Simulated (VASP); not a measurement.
# B2Ru3 (R-3m) in VASP: further runs

B2Ru3 is run at these levels: PBE; tasks: single point.

Program: VASP 6.6.1. These are calculated values, not measurements. Logs are shortened: lines on timing, memory, paths and dates and some standing lists are left out, and cuts for length are marked.

### Step 1. The cell of the first run

The structure is trigonal, space group R-3m (No. 166). The conventional cell has a = 4.930 Å, b = 4.930 Å, c = 10.078 Å, α = 90.00°, β = 90.00°, γ = 120.00°. Within 2.9 Å of B (site symmetry -3m) lie 6 Ru at 2.20 Å. Within 3.4 Å of B (site symmetry -3m) lie 6 Ru at 2.47 Å and 6 B at 3.31 Å. Ru (site symmetry 2/m) has 4 B at 2.20 to 2.47 Å and 4 Ru at 2.47 Å within 2.9 Å.

The cell was generated, and may not be a known phase.

### Step 2. Single point, PBE

INCAR reads:

```
SYSTEM = B2Ru3
ALGO = Normal ; EDIFF = 1E-6
ENCUT = 500 ; GGA = PE
GGA_COMPAT = .FALSE. ; ISIF = 2
ISMEAR = 0 ; LASPH = .TRUE.
LCHARG = .TRUE. ; LELF = .TRUE.
LREAL = .FALSE. ; LVHAR = .TRUE.
LWAVE = .FALSE. ; NBANDS = 32
NELM = 120 ; PREC = Accurate
SIGMA = 0.2
```

KPOINTS reads:

```
k-points
0
G
  5 5 5
  0 0 0
```

POSCAR reads:

```
B2Ru3
1.0
    2.4650035836      1.4231704840      3.3593975895
   -2.4650035836      1.4231704840      3.3593975895
    0.0000000000     -2.8463409636      3.3593975914
B Ru
2 3
Direct
    0.0000000000      0.0000000000      0.0000000000
    0.5000000000      0.5000000000      0.5000000000
    0.0000000000      0.0000000000      0.5000000000
    0.5000000000      0.0000000000      0.0000000000
    0.0000000000      0.5000000000      0.0000000000
```

Potentials or basis: VASP PAW PBE potentials, release 64 (B, Ru_pv).

Command:

```
> cat potpaw_PBE.64/B/POTCAR potpaw_PBE.64/Ru_pv/POTCAR > POTCAR
> mpirun -np 1 vasp_std > vasp.out
```

OUTCAR:

```text
SYSTEM = B2Ru3
   EDIFF = 1E-6
   ENCUT = 500
   GGA = PE
   ISIF = 2
   ISMEAR = 0
   LASPH = .TRUE.
   LREAL = .FALSE.
   NELM = 120
   PREC = Accurate

 ion  position               nearest neighbor table
   1  0.000  0.000  0.000-   4 2.20   5 2.20   5 2.20   4 2.20   3 2.20   3 2.20
   2  0.500  0.500  0.500-   4 2.47   5 2.47   4 2.47   5 2.47   3 2.47   3 2.47
   3  0.000  0.000  0.500-   1 2.20   1 2.20   4 2.47   5 2.47   5 2.47   4 2.47   2 2.47   2 2.47

   4  0.500  0.000  0.000-   1 2.20   1 2.20   3 2.47   2 2.47   2 2.47   3 2.47   5 2.47   5 2.47

   5  0.000  0.500  0.000-   1 2.20   1 2.20   3 2.47   2 2.47   3 2.47   2 2.47   4 2.47   4 2.47

  LATTYP: Found a trigonal (rhomboedric) cell.
 ALAT       =     4.4030908528
 COS(alpha) =     0.3731699443

  Lattice vectors:

 A1 = (   2.4650035836,   1.4231704840,   3.3593975895)
 A2 = (  -2.4650035836,   1.4231704840,   3.3593975895)
 A3 = (   0.0000000000,  -2.8463409636,   3.3593975914)

Analysis of symmetry for initial positions (statically):
=====================================================================
 Subroutine PRICEL returns:
 Original cell was already a primitive cell.

 Routine SETGRP: Setting up the symmetry group for a
 trigonal (rhombohedral) supercell.

 Subroutine GETGRP returns: Found 12 space group operations
 (whereof 12 operations were pure point group operations)
 out of a pool of 12 trial point group operations.

The static configuration has the point symmetry D_3d.

Analysis of symmetry for dynamics (positions and initial velocities):
=====================================================================
 Subroutine PRICEL returns:
 Original cell was already a primitive cell.

 Routine SETGRP: Setting up the symmetry group for a
 trigonal (rhombohedral) supercell.

 Subroutine GETGRP returns: Found 12 space group operations
 (whereof 12 operations were pure point group operations)
 out of a pool of 12 trial point group operations.

The dynamic configuration has the point symmetry D_3d.

 Subroutine INISYM returns: Found 12 space group operations
 (whereof 12 operations are pure point group operations),
 and found     1 'primitive' translations

----------------------------------------------------------------------------------------

                                     Primitive cell

  volume of cell :      70.7110

  direct lattice vectors                    reciprocal lattice vectors
     2.465003584  1.423170484  3.359397589     0.202839462  0.117109418  0.099224139
    -2.465003584  1.423170484  3.359397589    -0.202839462  0.117109418  0.099224139
     0.000000000 -2.846340964  3.359397591     0.000000000 -0.234218836  0.099224139

  length of vectors
     4.403090853  4.403090853  4.403090853     0.254369599  0.254369599  0.254369599

  position of ions in fractional coordinates (direct lattice)
     0.000000000  0.000000000  0.000000000
     0.500000000  0.500000000  0.500000000
     0.000000000  0.000000000  0.500000000
     0.500000000  1.000000000  0.000000000
     1.000000000  0.500000000  0.000000000

  ion indices of the primitive-cell ions
   primitive index   ion index
                 1           1
                 2           2
                 3           3
                 4           4
                 5           5

----------------------------------------------------------------------------------------

 KPOINTS: k-points

Automatic generation of k-mesh.
 Grid dimensions read from file:
 generate k-points for:    5    5    5

 Generating k-lattice:

  Cartesian coordinates                     Fractional coordinates (reciprocal lattice)
     0.040567892  0.023421884  0.019844828     0.200000000  0.000000000  0.000000000
    -0.040567892  0.023421884  0.019844828     0.000000000  0.200000000  0.000000000
     0.000000000 -0.046843767  0.019844828     0.000000000  0.000000000  0.200000000

  Length of vectors
     0.050873920  0.050873920  0.050873920

  Shift w.r.t. Gamma in fractional coordinates (k-lattice)
     0.000000000  0.000000000  0.000000000

 Subroutine IBZKPT returns following result:
 ===========================================

 Found     19 irreducible k-points:

 Following reciprocal coordinates:
            Coordinates               Weight
  0.000000  0.000000  0.000000      1.000000
  0.200000  0.000000  0.000000      6.000000
  0.400000  0.000000  0.000000      6.000000
  0.200000  0.200000  0.000000      6.000000
  0.400000  0.200000  0.000000     12.000000
 -0.400000  0.200000  0.000000     12.000000
[... 11 lines left out ...]
  0.400000  0.400000  0.400000      2.000000
 -0.400000  0.400000  0.400000      6.000000
   k-points           NKPTS =     19   k-points in BZ     NKDIM =     19   number of bands    NBANDS=     32
   number of dos      NEDOS =    301   number of ions     NIONS =      5
   total plane-waves  NPLWV =  32768
   dimension x,y,z NGX =    32 NGY =   32 NGZ =   32
   dimension x,y,z NGXF=    64 NGYF=   64 NGZF=   64
   ions per type =               2   3
   NGX,Y,Z   is equivalent  to a cutoff of  12.08, 12.08, 12.08 a.u.
   NGXF,Y,Z  is equivalent  to a cutoff of  24.16, 24.16, 24.16 a.u.
 SYSTEM =  B2Ru3
   PREC   = accura    normal or accurate (medium, high low for compatibility)
   ISTART =      0    job   : 0-new  1-cont  2-samecut
   ICHARG =      2    charge: 1-file 2-atom 10-const
   ISPIN  =      1    spin polarized calculation?
   LNONCOLLINEAR =      F non collinear calculations
   LSORBIT =      F    spin-orbit coupling
   LASPH  =      T    aspherical Exc in radial PAW
   ENCUT  =  500.0 eV  36.75 Ry    6.06 a.u.   8.03  8.03  8.03*2*pi/ulx,y,z
   NELM   =    120;   NELMIN=  2; NELMDL= -5     # of ELM steps
   EDIFF  = 0.1E-05   stopping-criterion for ELM
   LREAL  =      F    real-space projection
   EDIFFG = 0.1E-04   stopping-criterion for IOM
   NSW    =      0    number of steps for IOM
   IBRION =     -1    ionic relax: 0-MD 1-quasi-New 2-CG
   NFREE  =      0    steps in history (QN), initial steepest desc. (CG)
   ISIF   =      2    stress and relaxation
   ISYM   =      2    0-nonsym 1-usesym 2-fastsym
   POTIM  = 0.5000    time-step for ionic-motion
   TEBEG  =    0.0;   TEEND  =   0.0 temperature during run
   PSTRESS=    0.0 pullay stress
   NELECT =      48.0000    total number of electrons
   NUPDOWN=      -1.0000    fix difference up-down
   EMIN   =  10.00;   EMAX   =-10.00  energy-range for DOS
   EFERMI =   0.00;   METHOD = LEGACY
   ISMEAR =     0;   SIGMA  =   0.20  broadening in eV -4-tet -1-fermi 0-gaus
   EFERMI_NEDOS =   21; number of points for ismear=-14 and -15
   IALGO  =     38    algorithm
   IMIX   =      4    mixing-type and parameters
     AMIX     =   0.40;   BMIX     =  1.00
     AMIX_MAG =   1.60;   BMIX_MAG =  1.00
  volume/ion in A,a.u.               =      14.14        95.44
  Fermi-wavevector in a.u.,A,eV,Ry     =   1.438775  2.718890 28.165057  2.070073
  Thomas-Fermi vector in A             =   2.557704
   LORBIT       =      0    0 simple, 1 ext, 2 COOP (PROOUT), +10 PAW based schemes
   GGA     = PE    functional components
   LHFCALC =     F    Hartree Fock is set to
   AEXX    =    0.0000 exact exchange contribution
   IVDW    =     0    specifies the selected vdW correction
   LEPSILON=     F    determine dielectric tensor
   LRPA    =     F    only Hartree local field effects (RPA)
 non-spin polarized calculation
 Gauss-broadening in eV      SIGMA  =   0.20
  energy-cutoff  :      500.00
  volume of cell :       70.71
 maximum number of plane-waves:      1816
   NGX = 17   NGY = 17   NGZ = 17

 number of electron      47.9999983 magnetization

 Free energy of the ion-electron system (eV)
  ---------------------------------------------------
  ext. energy  EPLUGINS =         0.00000000
  ---------------------------------------------------
  free energy    TOTEN  =       -36.05019227 eV

  energy without entropy =      -35.90771598  energy(sigma->0) =      -35.97895412

 E-fermi :   7.7604     XC(G=0): -11.8877

 val. band max:        7.7263377965   @ k =   0.4000   0.0000   0.0000
 cond. band min:       7.7609640026   @ k =  -0.4000   0.4000   0.0000
 fundamental gap:      0.0346262060
 Fermi energy:         7.7604315226

 k-point     1 :       0.0000    0.0000    0.0000
  band No.  band energies     occupation
      1     -36.3879      2.00000
      2     -35.6058      2.00000
      3     -35.6058      2.00000
      4     -35.0543      2.00000
      5     -34.9019      2.00000
      6     -34.9019      2.00000
[... 24 lines left out ...]
     31      11.0604      0.00000
     32      11.0618      0.00000

 k-point     2 :       0.2000    0.0000    0.0000
  band No.  band energies     occupation
      1     -36.2796      2.00000
      2     -35.5946      2.00000
      3     -35.5271      2.00000
      4     -35.0380      2.00000
      5     -34.9482      2.00000
      6     -34.9114      2.00000
[... 24 lines left out ...]
     31      10.8715      0.00000
     32      11.9880      0.00000

 k-point     3 :       0.4000    0.0000    0.0000
  band No.  band energies     occupation
      1     -36.0594      2.00000
      2     -35.5288      2.00000
      3     -35.3202      2.00000
      4     -35.1884      2.00000
      5     -35.0536      2.00000
      6     -34.9986      2.00000
[... 24 lines left out ...]
     31      11.4846      0.00000
     32      12.7131      0.00000

 k-point     4 :       0.2000    0.2000    0.0000
  band No.  band energies     occupation
      1     -36.2801      2.00000
      2     -35.5948      2.00000
      3     -35.5264      2.00000
      4     -35.0424      2.00000
      5     -34.9507      2.00000
      6     -34.9058      2.00000
[... 479 lines left out ...]
     31      13.4427      0.00000
     32      13.8233      0.00000

 k-point    18 :       0.4000    0.4000    0.4000
  band No.  band energies     occupation
      1     -36.3920      2.00000
      2     -35.6040      2.00000
      3     -35.6040      2.00000
      4     -35.0855      2.00000
      5     -34.8917      2.00000
      6     -34.8917      2.00000
[... 24 lines left out ...]
     31      13.3246      0.00000
     32      13.6342      0.00000

 k-point    19 :      -0.4000    0.4000    0.4000
  band No.  band energies     occupation
      1     -36.2839      2.00000
      2     -35.5925      2.00000
      3     -35.5251      2.00000
      4     -35.0689      2.00000
      5     -34.9427      2.00000
      6     -34.9028      2.00000
[... 24 lines left out ...]
     31      12.7127      0.00000
     32      13.6881      0.00000

------------------------ aborting loop because EDIFF is reached ----------------------------------------

  FORCE on cell =-STRESS in cart. coord.  units (eV):
  Direction    XX          YY          ZZ          XY          YZ          ZX
  --------------------------------------------------------------------------------------
  -------------------------------------------------------------------------------------
  Total        0.0750546      0.0750546     -0.0837844      0.0000000     -0.0000000      0.0000000
  in kB        1.7005936      1.7005936     -1.8983954      0.0000000     -0.0000000      0.0000000
  external PRESSURE =       0.5009306 kB  Pullay stress =       0.0000000 kB

 VOLUME and BASIS-vectors are now :
 -----------------------------------------------------------------------------
  energy-cutoff  :      500.00
  volume of cell :       70.71
      direct lattice vectors                 reciprocal lattice vectors
     2.465003584  1.423170484  3.359397589     0.202839462  0.117109418  0.099224139
    -2.465003584  1.423170484  3.359397589    -0.202839462  0.117109418  0.099224139
     0.000000000 -2.846340964  3.359397591     0.000000000 -0.234218836  0.099224139

 POSITION                                       TOTAL-FORCE (eV/Angst)
 -----------------------------------------------------------------------------------
      0.00000      0.00000      0.00000         0.000000     -0.000000     -0.000000
      0.00000      0.00000      5.03910        -0.000000      0.000000     -0.000000
      0.00000     -1.42317      1.67970         0.000000      0.000000      0.000000
      1.23250      0.71159      1.67970         0.000000     -0.000000      0.000000
     -1.23250      0.71159      1.67970        -0.000000      0.000000     -0.000000
 -----------------------------------------------------------------------------------
    total drift:                               -0.000000      0.000000     -0.000000

  FREE ENERGIE OF THE ION-ELECTRON SYSTEM (eV)
  ---------------------------------------------------
  free  energy   TOTEN  =       -36.0501922657 eV

  energy  without entropy=      -35.9077159764  energy(sigma->0) =      -35.97895412
```

Wall time 56 s (1 thread of Intel Xeon 8259CL, shared host); peak memory 0.19 GiB.

What came out:

```yaml
Free_energy: -36.0502 eV
Pressure: 0.1 GPa
Band_gap_on_the_k_mesh: zero (bands 24 and 25 overlap by 0.60 eV)
```

### Step 3. Single point, PBE

This run uses another cell than the first one, of 11.05 Å³/atom.

INCAR reads:

```
SYSTEM = B2Ru3
PREC = Accurate
ENCUT = 500
EDIFF = 1E-6
ISMEAR = 0
SIGMA = 0.2
LREAL = .False.
LASPH = .True.
NELM = 120
ALGO = Normal
ISIF = 2
LWAVE = .False.
LCHARG = .True.
GGA = PE
LELF = .True.
LVHAR = .True.
NBANDS = 32
GGA_COMPAT = .False.
```

KPOINTS reads:

```
Automatic mesh
0
Gamma
  6 6 6
  0 0 0
```

POSCAR reads:

```
B2Ru3
1.0
    1.4126325593      0.8155837866      7.9939283002
   -1.4126325593      0.8155837866      7.9939283002
    0.0000000000     -1.6311675784      7.9939282997
B Ru
2 3
Direct
    0.3951682679      0.3951682679      0.3951682679
    0.6048317321      0.6048317321      0.6048317321
    0.0000000000      0.0000000000      0.0000000000
    0.8800802533      0.8800802533      0.8800802533
    0.1199197467      0.1199197467      0.1199197467
```

Potentials or basis: VASP PAW PBE potentials, release 64 (B, Ru_pv).

Command:

```
> cat potpaw_PBE.64/B/POTCAR potpaw_PBE.64/Ru_pv/POTCAR > POTCAR
> mpirun -np 1 vasp_std > vasp.out
```

It took 9.1 min on 1 thread of Intel Xeon 8481C, shared host; peak memory 0.48 GiB.

It converged, with:

* Free energy: -41.6957 eV
* Pressure: 0.1 GPa
* Largest force: 0.008 eV/Å
* Band gap on the k mesh: zero (bands 24 and 25 overlap by 1.89 eV)

Forces on the atoms (eV/Å):
```
B    0.000  0.000 -0.005
B    0.000  0.000  0.005
Ru   0.000  0.000  0.000
Ru   0.000  0.000 -0.008
Ru   0.000  0.000  0.008
```

Stress tensor (GPa, compression positive):
```
 0.10  0.00  0.00
 0.00  0.10  0.00
 0.00  0.00 -0.05
```

Levels at points of the mesh, in eV from the Fermi level:
| k point | band 22 | band 23 | band 24 | band 25 | band 26 | band 27 |
| --- | --- | --- | --- | --- | --- | --- |
| (0.00, 0.00, 0.00) | -1.25 | -1.25 | -0.36 | -0.36 | -0.21 | -0.21 |
| (0.50, 0.00, 0.00) | -0.91 | -0.66 | 0.93 | 1.10 | 1.21 | 2.03 |
| (0.50, 0.50, 0.00) | 0.01 | 0.07 | 0.94 | 1.08 | 1.22 | 1.70 |
| (0.50, 0.50, 0.50) | -1.33 | -1.33 | -0.68 | -0.68 | 0.32 | 0.32 |

Caveat: the k points lie up to 0.43 Å⁻¹ apart, too coarse for converged energies and pressures of a metal.

The gap in the log of VASP goes by the Fermi energy; the results here count the filled bands.